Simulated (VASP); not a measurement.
# MgH20Cl2O10 in VASP: a series of runs, part 2 of 2

VASP 6.6.1. The steps go on from the part before.

### Step 3. Single point, PBE+D3(BJ)

Input file INCAR:

```
SYSTEM = MgH20Cl2O10
ALGO = Normal
EDIFF = 1E-6
ENCUT = 520
GGA = PE
GGA_COMPAT = .FALSE.
ISIF = 2
ISMEAR = -1
IVDW = 12
LASPH = .TRUE.
LCHARG = .FALSE.
LREAL = Auto
LWAVE = .FALSE.
NBANDS = 70
NELM = 120
PREC = Accurate
SIGMA = 0.02
```

Input file KPOINTS:

```
k-points
0
G
  1 1 1
  0 0 0
```

Input file POSCAR:

```
MgH20Cl2O10
1.0
    7.8068320000      0.0000000000      0.0000000000
    0.0000000000      7.8068320000      0.0000000000
    0.0000000000      0.0000000000      7.8068320000
O H Mg Cl
10 20 1 2
Direct
    0.7134904402      0.9837024801      0.5938900696
    0.7511497622      0.3026195517      1.0650158733
    0.2411733722      0.2274418099      0.5193912204
    0.6059948517      0.6050469640      0.0246963173
    0.6406696084      0.6475610081      0.5226703995
    0.1421703452      0.6298201370      1.0293163731
    0.3905809681      0.2065882806      0.1027049128
    0.4383724410      0.8448881697      0.1994535043
    0.1782285055      0.9395616557      0.8694820127
    0.3470165619      0.5493009200      0.4193378313
    0.8300293896      1.0149059183      0.5779809275
    0.6487907002      1.0924661886      0.6085567103
    0.8134285457      0.2257766018      1.1398093362
    0.8193720577      0.3012489573      0.9565980157
    0.1433103722      0.2415960789      0.5910592158
    0.2049102632      0.1380713713      0.4308405766
    0.6557973836      0.5063001228      0.0807754029
    0.6452681446      0.5902138025     -0.0903951821
    0.6639825220      0.7636132044      0.5616875065
    0.7265431099      0.5670674097      0.5627378686
    0.1333319329      0.7321791989      0.9726864879
    0.1213424344      0.5360048737      0.9518201493
    0.3626054717      0.2412374187      0.2191798158
    0.5089004093      0.2338080287      0.0937640262
    0.4211439416      0.9630923273      0.1620375589
    0.5307914914      0.7853377657      0.1291689126
    0.2795756332      0.9795906970      0.8167973898
    0.1446425387      1.0434194050      0.9319785542
    0.4381674923      0.5854743640      0.4958221209
    0.3081787849      0.4321599338      0.4626588609
    0.2326423830      0.7026793967      0.2640635792
    1.0431760284     -0.0788027717      0.3174783318
    0.9318120334      0.3909012004      0.7290665407
```

Potentials or basis: VASP PAW PBE potentials, release 64 (O, H, Mg, Cl).

On the command line:

```
$ cat potpaw_PBE.64/O/POTCAR potpaw_PBE.64/H/POTCAR potpaw_PBE.64/Mg/POTCAR potpaw_PBE.64/Cl/POTCAR > POTCAR
$ mpirun -np 1 vasp_gam > vasp.out
```

OUTCAR:

```text
SYSTEM = MgH20Cl2O10
   EDIFF = 1E-6
   ENCUT = 520
   GGA = PE
   ISIF = 2
   ISMEAR = -1
   IVDW = 12
   LASPH = .TRUE.
   LREAL = Auto
   NELM = 120
   PREC = Accurate
 IVDW          = 12

 ion  position               nearest neighbor table
   1  0.713  0.984  0.594-  11 0.95  12 0.99
   2  0.751  0.303  0.065-  13 0.97  14 1.00
   3  0.241  0.227  0.519-  15 0.95  16 1.02
   4  0.606  0.605  0.025-  18 0.96  17 0.97
   5  0.641  0.648  0.523-  20 0.97  19 0.97
   6  0.142  0.630  0.029-  21 0.92  22 0.96  31 2.04
   7  0.391  0.207  0.103-  24 0.95  23 0.97
   8  0.438  0.845  0.199-  25 0.98  26 1.02  31 2.02
   9  0.178  0.940  0.869-  27 0.94  28 0.98
  10  0.347  0.549  0.419-  29 0.97  30 1.02  31 1.92
  11  0.830  0.015  0.578-   1 0.95
  12  0.649  0.092  0.609-   1 0.99
  13  0.813  0.226  0.140-   2 0.97
  14  0.819  0.301  0.957-   2 1.00
  15  0.143  0.242  0.591-   3 0.95
  16  0.205  0.138  0.431-   3 1.02
[... 12 lines left out ...]
  29  0.438  0.585  0.496-  10 0.97
  30  0.308  0.432  0.463-  10 1.02
  31  0.233  0.703  0.264-  10 1.92   8 2.02   6 2.04  32 2.30
  32  0.043  0.921  0.317-  31 2.30
  33  0.932  0.391  0.729-

  LATTYP: Found a simple cubic cell.
 ALAT       =     7.8068320000

  Lattice vectors:

 A1 = (   7.8068320000,   0.0000000000,   0.0000000000)
 A2 = (   0.0000000000,   7.8068320000,   0.0000000000)
 A3 = (   0.0000000000,   0.0000000000,   7.8068320000)

Analysis of symmetry for initial positions (statically):
=====================================================================
 Subroutine PRICEL returns:
 Original cell was already a primitive cell.

 Routine SETGRP: Setting up the symmetry group for a
 simple cubic supercell.

 Subroutine GETGRP returns: Found  1 space group operations
 (whereof  1 operations were pure point group operations)
 out of a pool of 48 trial point group operations.

The static configuration has the point symmetry C_1 .

Analysis of symmetry for dynamics (positions and initial velocities):
=====================================================================
 Subroutine PRICEL returns:
 Original cell was already a primitive cell.

 Routine SETGRP: Setting up the symmetry group for a
 simple cubic supercell.

 Subroutine GETGRP returns: Found  1 space group operations
 (whereof  1 operations were pure point group operations)
 out of a pool of 48 trial point group operations.

The dynamic configuration has the point symmetry C_1 .

 Subroutine INISYM returns: Found  1 space group operations
 (whereof  1 operations are pure point group operations),
 and found     1 'primitive' translations

----------------------------------------------------------------------------------------

                                     Primitive cell

  volume of cell :     475.8001

  direct lattice vectors                    reciprocal lattice vectors
     7.806832000  0.000000000  0.000000000     0.128092932  0.000000000  0.000000000
     0.000000000  7.806832000  0.000000000     0.000000000  0.128092932  0.000000000
     0.000000000  0.000000000  7.806832000     0.000000000  0.000000000  0.128092932

  length of vectors
     7.806832000  7.806832000  7.806832000     0.128092932  0.128092932  0.128092932

  position of ions in fractional coordinates (direct lattice)
     0.713490440  0.983702480  0.593890070
     0.751149762  0.302619552  0.065015873
     0.241173372  0.227441810  0.519391220
     0.605994852  0.605046964  0.024696317
     0.640669608  0.647561008  0.522670400
     0.142170345  0.629820137  0.029316373
[... 25 lines left out ...]
     0.043176028  0.921197228  0.317478332
     0.931812033  0.390901200  0.729066541

  ion indices of the primitive-cell ions
   primitive index   ion index
                 1           1
                 2           2
                 3           3
                 4           4
                 5           5
                 6           6
[... 25 lines left out ...]
                32          32
                33          33

----------------------------------------------------------------------------------------

 KPOINTS: k-points

Automatic generation of k-mesh.
 Grid dimensions read from file:
 generate k-points for:    1    1    1

 Generating k-lattice:

  Cartesian coordinates                     Fractional coordinates (reciprocal lattice)
     0.128092932  0.000000000  0.000000000     1.000000000  0.000000000  0.000000000
     0.000000000  0.128092932  0.000000000     0.000000000  1.000000000  0.000000000
     0.000000000  0.000000000  0.128092932     0.000000000  0.000000000  1.000000000

  Length of vectors
     0.128092932  0.128092932  0.128092932

  Shift w.r.t. Gamma in fractional coordinates (k-lattice)
     0.000000000  0.000000000  0.000000000

 Subroutine IBZKPT returns following result:
 ===========================================

 Found      1 irreducible k-points:

 Following reciprocal coordinates:
            Coordinates               Weight
  0.000000  0.000000  0.000000      1.000000
   k-points           NKPTS =      1   k-points in BZ     NKDIM =      1   number of bands    NBANDS=     70
   number of dos      NEDOS =    301   number of ions     NIONS =     33
   total plane-waves  NPLWV = 216000
   dimension x,y,z NGX =    60 NGY =   60 NGZ =   60
   dimension x,y,z NGXF=   120 NGYF=  120 NGZF=  120
   ions per type =              10  20   1   2
   NGX,Y,Z   is equivalent  to a cutoff of  12.78, 12.78, 12.78 a.u.
   NGXF,Y,Z  is equivalent  to a cutoff of  25.55, 25.55, 25.55 a.u.
 SYSTEM =  MgH20Cl2O10
   PREC   = accura    normal or accurate (medium, high low for compatibility)
   ISTART =      0    job   : 0-new  1-cont  2-samecut
   ICHARG =      2    charge: 1-file 2-atom 10-const
   ISPIN  =      1    spin polarized calculation?
   LNONCOLLINEAR =      F non collinear calculations
   LSORBIT =      F    spin-orbit coupling
   LASPH  =      T    aspherical Exc in radial PAW
   ENCUT  =  520.0 eV  38.22 Ry    6.18 a.u.  14.52 14.52 14.52*2*pi/ulx,y,z
   NELM   =    120;   NELMIN=  2; NELMDL= -5     # of ELM steps
   EDIFF  = 0.1E-05   stopping-criterion for ELM
   LREAL  =      T    real-space projection
   EDIFFG = 0.1E-04   stopping-criterion for IOM
   NSW    =      0    number of steps for IOM
   IBRION =     -1    ionic relax: 0-MD 1-quasi-New 2-CG
   NFREE  =      0    steps in history (QN), initial steepest desc. (CG)
   ISIF   =      2    stress and relaxation
   ISYM   =      2    0-nonsym 1-usesym 2-fastsym
   POTIM  = 0.5000    time-step for ionic-motion
   TEBEG  =    0.0;   TEEND  =   0.0 temperature during run
   PSTRESS=    0.0 pullay stress
   NELECT =      96.0000    total number of electrons
   NUPDOWN=      -1.0000    fix difference up-down
   EMIN   =  10.00;   EMAX   =-10.00  energy-range for DOS
   EFERMI =   0.00;   METHOD = LEGACY
   ISMEAR =    -1;   SIGMA  =   0.02  broadening in eV -4-tet -1-fermi 0-gaus
   EFERMI_NEDOS =   21; number of points for ismear=-14 and -15
   IALGO  =     38    algorithm
   IMIX   =      4    mixing-type and parameters
     AMIX     =   0.40;   BMIX     =  1.00
     AMIX_MAG =   1.60;   BMIX_MAG =  1.00
  volume/ion in A,a.u.               =      14.42        97.30
  Fermi-wavevector in a.u.,A,eV,Ry     =   0.960190  1.814496 12.544087  0.921964
  Thomas-Fermi vector in A             =   2.089452
   LORBIT       =      0    0 simple, 1 ext, 2 COOP (PROOUT), +10 PAW based schemes
   GGA     = PE    functional components
   LHFCALC =     F    Hartree Fock is set to
   AEXX    =    0.0000 exact exchange contribution
   IVDW    =    12    specifies the selected vdW correction
   LEPSILON=     F    determine dielectric tensor
   LRPA    =     F    only Hartree local field effects (RPA)
 non-spin polarized calculation
  energy-cutoff  :      520.00
  volume of cell :      475.80
 maximum number of plane-waves:      6447
 NGX is ok and might be reduce to    60

 number of electron      96.0000007 magnetization

 Free energy of the ion-electron system (eV)
  ---------------------------------------------------
  ext. energy  EPLUGINS =         0.00000000
  ---------------------------------------------------
  free energy    TOTEN  =      -156.65206119 eV

  energy without entropy =     -156.65206119  energy(sigma->0) =     -156.65206119

 E-fermi :  -2.9203     XC(G=0):  -6.1057

 val. band max:       -3.3964492912   @ k =   0.0000   0.0000   0.0000
 cond. band min:       0.6256409864   @ k =   0.0000   0.0000   0.0000
 fundamental gap:      4.0220902775
 Fermi energy:        -2.9203154779

 k-point     1 :       0.0000    0.0000    0.0000
  band No.  band energies     occupation
      1     -23.4808      2.00000
      2     -23.0468      2.00000
      3     -22.9759      2.00000
      4     -22.8163      2.00000
      5     -22.7035      2.00000
      6     -22.5128      2.00000
[... 52 lines left out ...]
     59       4.8000      0.00000
     60       5.1313      0.00000
 [bands above 60 left out]

------------------------ aborting loop because EDIFF is reached ----------------------------------------

 Edisp (eV)   -1.17944

 E8    (eV) :    -0.2894

  FORCE on cell =-STRESS in cart. coord.  units (eV):
  Direction    XX          YY          ZZ          XY          YZ          ZX
  --------------------------------------------------------------------------------------
  -------------------------------------------------------------------------------------
  Total       3.49618    -0.02969     0.50454     0.91910    -2.67781    -0.77788
  in kB      11.77279    -0.09997     1.69896     3.09490    -9.01709    -2.61939
  external pressure =        4.46 kB  Pullay stress =        0.00 kB

 VOLUME and BASIS-vectors are now :
 -----------------------------------------------------------------------------
  energy-cutoff  :      520.00
  volume of cell :      475.80
      direct lattice vectors                 reciprocal lattice vectors
     7.806832000  0.000000000  0.000000000     0.128092932  0.000000000  0.000000000
     0.000000000  7.806832000  0.000000000     0.000000000  0.128092932  0.000000000
     0.000000000  0.000000000  7.806832000     0.000000000  0.000000000  0.128092932

 POSITION                                       TOTAL-FORCE (eV/Angst)
 -----------------------------------------------------------------------------------
      5.57010      7.67960      4.63640        -1.904892      0.553151      0.401859
      5.86410      2.36250      0.50757         0.051305     -0.511045      0.014646
      1.88280      1.77560      4.05480         1.273519     -1.025812     -2.113852
      4.73090      4.72350      0.19280        -0.611502      0.804852      0.376930
      5.00160      5.05540      4.08040        -0.720929     -0.553383     -0.176958
      1.10990      4.91690      0.22887         0.576431     -2.952551      2.946517
[... 25 lines left out ...]
      0.33707      7.19163      2.47850        -0.067646      0.307289      0.172819
      7.27450      3.05170      5.69170         0.060008     -0.100213      0.083755
 -----------------------------------------------------------------------------------
    total drift:                               -0.009133      0.005150     -0.005651

  FREE ENERGIE OF THE ION-ELECTRON SYSTEM (eV)
  ---------------------------------------------------
  free  energy   TOTEN  =      -157.8315005358 eV

  energy  without entropy=     -157.8315005358  energy(sigma->0) =     -157.83150054
```

Wall time 89 s (1 thread of Intel Xeon 8481C, shared host); peak memory 0.46 GiB.

What came out:

- Free energy: -157.8315 eV
- Pressure: 0.4 GPa
- Largest force: 4.211 eV/Å
- Band gap on the k mesh: 4.02 eV
- Dispersion energy per atom: -0.036 eV

Forces on the atoms (eV/Å):
```
O   -1.905  0.553  0.402
O    0.051 -0.511  0.015
O    1.274 -1.026 -2.114
O   -0.612  0.805  0.377
O   -0.721 -0.553 -0.177
O    0.576 -2.953  2.947
O   -1.498 -0.702  0.491
O    0.457 -0.645 -0.197
O   -1.292  0.299  0.838
O   -1.744 -1.761 -0.084
H    1.224  0.363 -0.208
H    0.667 -0.886 -0.089
H    0.105 -0.174  0.361
H   -0.180  0.330 -0.200
H   -1.443  0.437  0.971
H    0.137  0.751  1.138
H    0.396 -0.493  0.481
H    0.232  0.186 -0.927
H    0.449  0.502  0.131
H    0.447  0.045  0.372
H   -0.280  3.429 -2.378
H   -0.300 -0.480 -0.494
H   -0.149  0.105 -0.030
H    1.785  0.511 -0.476
H    0.082  0.313 -0.276
H   -0.681  0.203  0.377
H    1.398  0.145 -0.896
H   -0.193 -0.411  0.034
H    1.568  0.587  0.320
H   -0.065  0.531 -0.308
Mg   0.220  0.295 -0.658
Cl  -0.068  0.307  0.173
Cl   0.060 -0.100  0.084
```

Levels at points of the mesh, in eV from the valence-band top:
```
           k point  band 45  band 46  band 47  band 48  band 49  band 50  band 51  band 52
(0.00, 0.00, 0.00)    -0.59    -0.14    -0.11     0.00     4.02     6.20     6.64     6.72
```

Caveat: the k points lie up to 0.80 Å⁻¹ apart.
